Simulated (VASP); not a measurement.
GaP, 6 atoms in the cell. The cell holds a slab with vacuum, 6 atoms: a = 3.893 Å, b = 5.506 Å, c = 19.893 Å, α = 90.00°, β = 90.00°, γ = 90.00°. 

```yaml
Program: VASP 6.6.1
Task: single point
Functional: PBE
Potentials_or_basis: VASP PAW PBE potentials, release 64 (Ga_d, P)
Cutoff: 520 eV
k_mesh: 8 × 6 × 1
Occupations: fermi-dirac, width 0.02 eV
Spin: no spin polarisation
Dipole_correction: yes
Further_INCAR_settings: ALGO = Normal; EDIFF = 1e-07; NBANDS = 36
```

Potentials or basis: VASP PAW PBE potentials, release 64 (Ga_d, P).

Launch:

```console
$ cat potpaw_PBE.64/Ga_d/POTCAR potpaw_PBE.64/P/POTCAR > POTCAR
$ mpirun -np 1 vasp_std > vasp.out
```

Hardware: 1 thread of Intel(R) Xeon(R) Platinum 8488C (Sapphire Rapids) (shared host).

Question: Estimate the wall time of this run.

Answer: Run time: 13 min on 1 thread of Intel(R) Xeon(R) Platinum 8488C (Sapphire Rapids) (shared host), peak memory 0.59 GiB. Counts: scf iterations 26, k points 20.
